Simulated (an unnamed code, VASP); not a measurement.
## MnAs in VASP and in the unnamed code

The input INCAR:

```
PREC = Accurate
ENCUT = 520
EDIFF = 1E-6
ISMEAR = 0
SIGMA = 0.05
LREAL = F
LASPH = T
NELM = 150
ALGO = Normal
ISIF = 2
LWAVE = F
LCHARG = F
ISPIN = 2
MAGMOM = 3.44 0
LORBIT = 11
LMAXMIX = 4
GGA = PS
NBANDS = 20
```

File KPOINTS:

```
regular mesh
0
Gamma
  12 12 12
```

Contents of POSCAR:

```
MnAs
1.0
    0.0000000000      2.7299936506      2.7299936506
    2.7299936506      0.0000000000      2.7299936506
    2.7299936506      2.7299936506      0.0000000000
Mn As
1 1
Direct
    0.0000000000      0.0000000000      0.0000000000
    0.2500000000      0.2500000000      0.2500000000
```

Input for the unnamed code:

```yaml
crystal:
  lattice:
    - [0.0, 2.7299936506, 2.7299936506]
    - [2.7299936506, 0.0, 2.7299936506]
    - [2.7299936506, 2.7299936506, 0.0]
  atoms:
    - { symbol: Mn, position: [0.0, 0.0, 0.0], spin: 3.44 }
    - { symbol: As, position: [0.25, 0.25, 0.25] }
basis:
  ecutwfc: 420
  ecutrho_ratio: 4
kpoints:
  mp_grid: { grid: [12, 12, 12] }
hamiltonian:
  xc: pbesol
scf:
  occupations: { method: gaussian, width: 0.05 }
output:
  forces: true
  stress: true
  eigenvalues: true
  populations: true
magnetization:
  spin_polarized: true
```

Alike in both runs: task single point; functional PBEsol; k mesh 12 × 12 × 12; occupations gaussian, width 0.05 eV; collinear spin.

```csv
,VASP,unnamed code
version,VASP 6.6.1,unnamed code
potentials or method,"VASP PAW PBE potentials, release 64 (Mn_pv, As)","scalar-relativistic, plane waves, PAW"
plane-wave cutoff (eV),520,420
valence electrons in the cell,18,30
```

VASP gave:

| Property | Result |
| --- | --- |
| pressure (GPa) | 1.5 |
| net moment per atom (μB) | 1.61 |
| size of the moment on the site where the two differ most (μB) | 3.21 |

Q: Estimate the unnamed code's values.

A: Pressure (GPa): 1.3; net moment per atom (μB): 1.61; size of the moment on the site where the two differ most (μB): 3.06.

VASP's potentials were made for PBE, not for PBEsol. Site moments also hang on the region over which each program counts them. VASP's potentials hold 18 valence electrons a cell and the unnamed code's 30, so a difference there can come from the potentials and not from the codes.
